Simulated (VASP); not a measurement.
Input of a VASP 6.6.1 run:

The input INCAR:

```
SYSTEM = Si
PREC = Accurate ; ENCUT = 400
EDIFF = 1E-6 ; ISMEAR = 0
SIGMA = 0.05 ; LREAL = .False.
LASPH = .True. ; NELM = 120
ALGO = Normal ; ISIF = 2
LWAVE = .False. ; LCHARG = .False.
LDIPOL = .True. ; IDIPOL = 3
DIPOL = 0.5 0.5 0.500 ; GGA = CA
NBANDS = 31 ; GGA_COMPAT = .False.
NELMDL = -8
```

KPOINTS

```
Automatic mesh
0
Gamma
  9 9 1
  0 0 0
```

File POSCAR:

```
Si
1.0
    3.8197684508      0.0000000000      0.0000000000
   -1.9098842254      3.3080165150      0.0000000000
    0.0000000000      0.0000000000     28.2550184900
Si
10
Direct
    0.3333333333      0.6666666667      0.2654395715
    0.0000000000      0.0000000000      0.2930349160
    0.0000000000      0.0000000000      0.3758209496
    0.6666666667      0.3333333333      0.4034162941
    0.6666666667      0.3333333333      0.4862023277
    0.3333333333      0.6666666667      0.5137976723
    0.3333333333      0.6666666667      0.5965837059
    0.0000000000      0.0000000000      0.6241790504
    0.0000000000      0.0000000000      0.7069650840
    0.6666666667      0.3333333333      0.7345604285
```

Potentials or basis: VASP PAW LDA potentials, release 64 (Si).

Command:

```console
$ cat potpaw_LDA.64/Si/POTCAR > POTCAR
$ mpirun -np 1 vasp_std > vasp.out
```

Question: What does it give for the band gap on the k mesh?

Answer: Zero (bands 20 and 21 overlap by 0.28 eV).

Question: What does it give for the largest force?

Answer: 0.769 eV/Å.

Forces in eV/Å, atoms in the order of the input:
```
Si   0.000  0.000  0.730
Si   0.000  0.000 -0.769
Si   0.000  0.000  0.160
Si   0.000  0.000 -0.163
Si   0.000  0.000  0.069
Si   0.000  0.000 -0.069
Si   0.000  0.000  0.163
Si   0.000  0.000 -0.160
Si   0.000  0.000  0.769
Si   0.000  0.000 -0.730
```

Run time: the LDA single point behind this (10 atoms in its input) took 3.1 min of wall time on one MPI rank of Intel Xeon 8481C. The host was shared, so the time is rough.
